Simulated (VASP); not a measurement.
# ZnS (F-43m) in VASP: single point with LDA

Aim: the single point of ZnS with LDA.

Program: VASP 6.6.1. These are calculated values, not measurements. Logs are shortened: lines on timing, memory, paths and dates and some standing lists are left out, and cuts for length are marked.

### Step 1. The cell of the first run

It takes space group F-43m (No. 216, cubic). Conventional cell: a = 5.297 Å, b = 5.297 Å, c = 5.297 Å, α = 90.00°, β = 90.00°, γ = 90.00°. Within 3.0 Å of Zn (site symmetry -43m) lie 4 S at 2.29 Å. S (site symmetry -43m) has 4 Zn at 2.29 Å within 3.0 Å.

### Step 2. Single point, LDA

INCAR reads:

```
PREC = Accurate
ENCUT = 500
EDIFF = 1E-6
ISMEAR = 0
SIGMA = 0.02
LREAL = F
LASPH = T
NELM = 120
ALGO = Normal
ISIF = 2
LWAVE = F
LCHARG = F
NBANDS = 16
GGA_COMPAT = F
```

KPOINTS reads:

```
regular mesh
0
Gamma
  10 10 10
```

POSCAR reads:

```
ZnS
1.0
    0.0000000000      2.6483452332      2.6483452332
    2.6483452332      0.0000000000      2.6483452332
    2.6483452332      2.6483452332      0.0000000000
Zn S
1 1
Direct
    0.0000000000      0.0000000000      0.0000000000
    0.2500000000      0.2500000000      0.2500000000
```

Potentials or basis: VASP PAW LDA potentials, release 64 (Zn, S).

The run is started by

```bash
$ cat potpaw_LDA.64/Zn/POTCAR potpaw_LDA.64/S/POTCAR > POTCAR
$ mpirun -np 1 vasp_std > vasp.out
```

OUTCAR:

```text
PREC = Accurate
   ENCUT = 500
   EDIFF = 1E-6
   ISMEAR = 0
   LREAL = F
   LASPH = T
   NELM = 120
   ISIF = 2

 ion  position               nearest neighbor table
   1  0.000  0.000  0.000-   2 2.29   2 2.29   2 2.29   2 2.29
   2  0.250  0.250  0.250-   1 2.29   1 2.29   1 2.29   1 2.29

  LATTYP: Found a face centered cubic cell.
 ALAT       =     5.2966904664

  Lattice vectors:

 A1 = (   0.0000000000,   2.6483452332,   2.6483452332)
 A2 = (   2.6483452332,   0.0000000000,   2.6483452332)
 A3 = (   2.6483452332,   2.6483452332,   0.0000000000)

Analysis of symmetry for initial positions (statically):
=====================================================================
 Subroutine PRICEL returns:
 Original cell was already a primitive cell.

 Routine SETGRP: Setting up the symmetry group for a
 face centered cubic supercell.

 Subroutine GETGRP returns: Found 24 space group operations
 (whereof 24 operations were pure point group operations)
 out of a pool of 48 trial point group operations.

The static configuration has the point symmetry T_d .

Analysis of symmetry for dynamics (positions and initial velocities):
=====================================================================
 Subroutine PRICEL returns:
 Original cell was already a primitive cell.

 Routine SETGRP: Setting up the symmetry group for a
 face centered cubic supercell.

 Subroutine GETGRP returns: Found 24 space group operations
 (whereof 24 operations were pure point group operations)
 out of a pool of 48 trial point group operations.

The dynamic configuration has the point symmetry T_d .

 Subroutine INISYM returns: Found 24 space group operations
 (whereof 24 operations are pure point group operations),
 and found     1 'primitive' translations

----------------------------------------------------------------------------------------

                                     Primitive cell

  volume of cell :      37.1496

  direct lattice vectors                    reciprocal lattice vectors
     0.000000000  2.648345233  2.648345233    -0.188797138  0.188797138  0.188797138
     2.648345233  0.000000000  2.648345233     0.188797138 -0.188797138  0.188797138
     2.648345233  2.648345233  0.000000000     0.188797138  0.188797138 -0.188797138

  length of vectors
     3.745325747  3.745325747  3.745325747     0.327006235  0.327006235  0.327006235

  position of ions in fractional coordinates (direct lattice)
     0.000000000  0.000000000  0.000000000
     0.250000000  0.250000000  0.250000000

  ion indices of the primitive-cell ions
   primitive index   ion index
                 1           1
                 2           2

----------------------------------------------------------------------------------------

 KPOINTS: regular mesh

Automatic generation of k-mesh.
 Grid dimensions read from file:
 generate k-points for:   10   10   10

 Generating k-lattice:

  Cartesian coordinates                     Fractional coordinates (reciprocal lattice)
    -0.018879714  0.018879714  0.018879714     0.100000000  0.000000000  0.000000000
     0.018879714 -0.018879714  0.018879714     0.000000000  0.100000000  0.000000000
     0.018879714  0.018879714 -0.018879714     0.000000000  0.000000000  0.100000000

  Length of vectors
     0.032700624  0.032700624  0.032700624

  Shift w.r.t. Gamma in fractional coordinates (k-lattice)
     0.000000000  0.000000000  0.000000000

 Subroutine IBZKPT returns following result:
 ===========================================

 Found     47 irreducible k-points:

 Following reciprocal coordinates:
            Coordinates               Weight
  0.000000  0.000000  0.000000      1.000000
  0.100000  0.000000  0.000000      8.000000
  0.200000  0.000000  0.000000      8.000000
  0.300000  0.000000  0.000000      8.000000
  0.400000  0.000000  0.000000      8.000000
  0.500000  0.000000  0.000000      4.000000
[... 16 lines left out ...]
  0.300000  0.300000  0.000000      6.000000
  0.400000  0.300000  0.000000     24.000000
 [... further k-points ...]
   k-points           NKPTS =     47   k-points in BZ     NKDIM =     47   number of bands    NBANDS=     16
   number of dos      NEDOS =    301   number of ions     NIONS =      2
   total plane-waves  NPLWV =  21952
   dimension x,y,z NGX =    28 NGY =   28 NGZ =   28
   dimension x,y,z NGXF=    56 NGYF=   56 NGZF=   56
   ions per type =               1   1
   NGX,Y,Z   is equivalent  to a cutoff of  12.43, 12.43, 12.43 a.u.
   NGXF,Y,Z  is equivalent  to a cutoff of  24.86, 24.86, 24.86 a.u.
 SYSTEM =  unknown system
   PREC   = accura    normal or accurate (medium, high low for compatibility)
   ISTART =      0    job   : 0-new  1-cont  2-samecut
   ICHARG =      2    charge: 1-file 2-atom 10-const
   ISPIN  =      1    spin polarized calculation?
   LNONCOLLINEAR =      F non collinear calculations
   LSORBIT =      F    spin-orbit coupling
   LASPH  =      T    aspherical Exc in radial PAW
   ENCUT  =  500.0 eV  36.75 Ry    6.06 a.u.   6.83  6.83  6.83*2*pi/ulx,y,z
   NELM   =    120;   NELMIN=  2; NELMDL= -5     # of ELM steps
   EDIFF  = 0.1E-05   stopping-criterion for ELM
   LREAL  =      F    real-space projection
   EDIFFG = 0.1E-04   stopping-criterion for IOM
   NSW    =      0    number of steps for IOM
   IBRION =     -1    ionic relax: 0-MD 1-quasi-New 2-CG
   NFREE  =      0    steps in history (QN), initial steepest desc. (CG)
   ISIF   =      2    stress and relaxation
   ISYM   =      2    0-nonsym 1-usesym 2-fastsym
   POTIM  = 0.5000    time-step for ionic-motion
   TEBEG  =    0.0;   TEEND  =   0.0 temperature during run
   PSTRESS=    0.0 pullay stress
   NELECT =      18.0000    total number of electrons
   NUPDOWN=      -1.0000    fix difference up-down
   EMIN   =  10.00;   EMAX   =-10.00  energy-range for DOS
   EFERMI =   0.00;   METHOD = LEGACY
   ISMEAR =     0;   SIGMA  =   0.02  broadening in eV -4-tet -1-fermi 0-gaus
   EFERMI_NEDOS =   21; number of points for ismear=-14 and -15
   IALGO  =     38    algorithm
   IMIX   =      4    mixing-type and parameters
     AMIX     =   0.40;   BMIX     =  1.00
     AMIX_MAG =   1.60;   BMIX_MAG =  1.00
  volume/ion in A,a.u.               =      18.57       125.35
  Fermi-wavevector in a.u.,A,eV,Ry     =   1.285823  2.429852 22.495055  1.653340
  Thomas-Fermi vector in A             =   2.417934
   LORBIT       =      0    0 simple, 1 ext, 2 COOP (PROOUT), +10 PAW based schemes
   GGA     = CA    functional components
   LHFCALC =     F    Hartree Fock is set to
   AEXX    =    0.0000 exact exchange contribution
   IVDW    =     0    specifies the selected vdW correction
   LEPSILON=     F    determine dielectric tensor
   LRPA    =     F    only Hartree local field effects (RPA)
 non-spin polarized calculation
 Gauss-broadening in eV      SIGMA  =   0.02
  energy-cutoff  :      500.00
  volume of cell :       37.15
 maximum number of plane-waves:       960
   NGX = 13   NGY = 13   NGZ = 13

 number of electron      18.0000014 magnetization

 Free energy of the ion-electron system (eV)
  ---------------------------------------------------
  ext. energy  EPLUGINS =         0.00000000
  ---------------------------------------------------
  free energy    TOTEN  =        -8.20775454 eV

  energy without entropy =       -8.20775454  energy(sigma->0) =       -8.20775454

 E-fermi :   2.6425     XC(G=0): -10.3167

 val. band max:        2.5139703987   @ k =   0.0000   0.0000   0.0000
 cond. band min:       4.6744733244   @ k =   0.0000   0.0000   0.0000
 fundamental gap:      2.1605029257
 Fermi energy:         2.6425451336

 k-point     1 :       0.0000    0.0000    0.0000
  band No.  band energies     occupation
      1     -11.0341      2.00000
      2      -4.2429      2.00000
      3      -4.2429      2.00000
      4      -4.2429      2.00000
      5      -3.6896      2.00000
      6      -3.6896      2.00000
[... 8 lines left out ...]
     15      14.3402      0.00000
     16      14.3740      0.00000

 k-point     2 :       0.1000    0.0000    0.0000
  band No.  band energies     occupation
      1     -10.9486      2.00000
      2      -4.2462      2.00000
      3      -4.2275      2.00000
      4      -4.2275      2.00000
      5      -3.6912      2.00000
      6      -3.6912      2.00000
[... 8 lines left out ...]
     15      13.8388      0.00000
     16      14.9747      0.00000

 k-point     3 :       0.2000    0.0000    0.0000
  band No.  band energies     occupation
      1     -10.7116      2.00000
      2      -4.2363      2.00000
      3      -4.1896      2.00000
      4      -4.1896      2.00000
      5      -3.6916      2.00000
      6      -3.6916      2.00000
[... 8 lines left out ...]
     15      13.3800      0.00000
     16      14.9254      0.00000

 k-point     4 :       0.3000    0.0000    0.0000
  band No.  band energies     occupation
      1     -10.3863      2.00000
      2      -4.1547      2.00000
      3      -4.1495      2.00000
      4      -4.1495      2.00000
      5      -3.6821      2.00000
      6      -3.6821      2.00000
[... 8 lines left out ...]
     15      13.7768      0.00000
     16      14.3421      0.00000
[... 324 lines left out ...]
 k-point    22 :      -0.2000    0.2000    0.0000
  band No.  band energies     occupation
      1     -10.2763      2.00000
      2      -4.1533      2.00000
      3      -4.1209      2.00000
      4      -4.1166      2.00000
      5      -3.7161      2.00000
      6      -3.6462      2.00000
[... 8 lines left out ...]
     15      15.5107      0.00000
     16      17.2175      0.00000

 k-point    23 :       0.3000    0.3000    0.0000
  band No.  band energies     occupation
      1     -10.1685      2.00000
      2      -4.3277      2.00000
      3      -4.0204      2.00000
      4      -4.0204      2.00000
      5      -3.7300      2.00000
      6      -3.6322      2.00000
[... 8 lines left out ...]
     15      15.4429      0.00000
     16      19.4177      0.00000

 k-point    24 :       0.4000    0.3000    0.0000
  band No.  band energies     occupation
      1      -9.9338      2.00000
      2      -4.2954      2.00000
      3      -3.9700      2.00000
      4      -3.9627      2.00000
      5      -3.6681      2.00000
      6      -3.6233      2.00000
[... 8 lines left out ...]
     15      16.0175      0.00000
     16      18.6399      0.00000

 [... further k-points ...]

------------------------ aborting loop because EDIFF is reached ----------------------------------------

  FORCE on cell =-STRESS in cart. coord.  units (eV):
  Direction    XX          YY          ZZ          XY          YZ          ZX
  --------------------------------------------------------------------------------------
  -------------------------------------------------------------------------------------
  Total        0.0530238      0.0530238      0.0530238      0.0000000      0.0000000      0.0000000
  in kB        2.2867975      2.2867975      2.2867975      0.0000000      0.0000000      0.0000000
  external PRESSURE =       2.2867975 kB  Pullay stress =       0.0000000 kB

 VOLUME and BASIS-vectors are now :
 -----------------------------------------------------------------------------
  energy-cutoff  :      500.00
  volume of cell :       37.15
      direct lattice vectors                 reciprocal lattice vectors
     0.000000000  2.648345233  2.648345233    -0.188797138  0.188797138  0.188797138
     2.648345233  0.000000000  2.648345233     0.188797138 -0.188797138  0.188797138
     2.648345233  2.648345233  0.000000000     0.188797138  0.188797138 -0.188797138

 POSITION                                       TOTAL-FORCE (eV/Angst)
 -----------------------------------------------------------------------------------
      0.00000      0.00000      0.00000        -0.000000     -0.000000      0.000000
      1.32417      1.32417      1.32417         0.000000      0.000000     -0.000000
 -----------------------------------------------------------------------------------
    total drift:                                0.000001      0.000001      0.000001

  FREE ENERGIE OF THE ION-ELECTRON SYSTEM (eV)
  ---------------------------------------------------
  free  energy   TOTEN  =        -8.2077545374 eV

  energy  without entropy=       -8.2077545374  energy(sigma->0) =       -8.20775454
```

It took 26 s on 1 thread of Intel Xeon 8481C, shared host; peak memory 0.15 GiB.

Results:

```
Free energy            : -8.2078 eV
Pressure               : 0.2 GPa
Band gap on the k mesh : 2.16 eV
```

Levels at points of the mesh, in eV from the valence-band top:
| k point | band 5 | band 6 | band 7 | band 8 | band 9 | band 10 | band 11 | band 12 | band 13 | band 14 |
| --- | --- | --- | --- | --- | --- | --- | --- | --- | --- | --- |
| (0.00, 0.00, 0.00) | -6.20 | -6.20 | 0.00 | 0.00 | 0.00 | 2.16 | 6.21 | 6.21 | 6.21 | 11.83 |
| (0.50, 0.00, 0.00) | -6.17 | -5.98 | -5.78 | -0.97 | -0.97 | 3.23 | 6.76 | 6.76 | 8.85 | 12.15 |
| (0.50, 0.50, 0.00) | -6.12 | -5.96 | -4.91 | -2.47 | -2.47 | 3.06 | 3.89 | 11.16 | 12.20 | 12.20 |
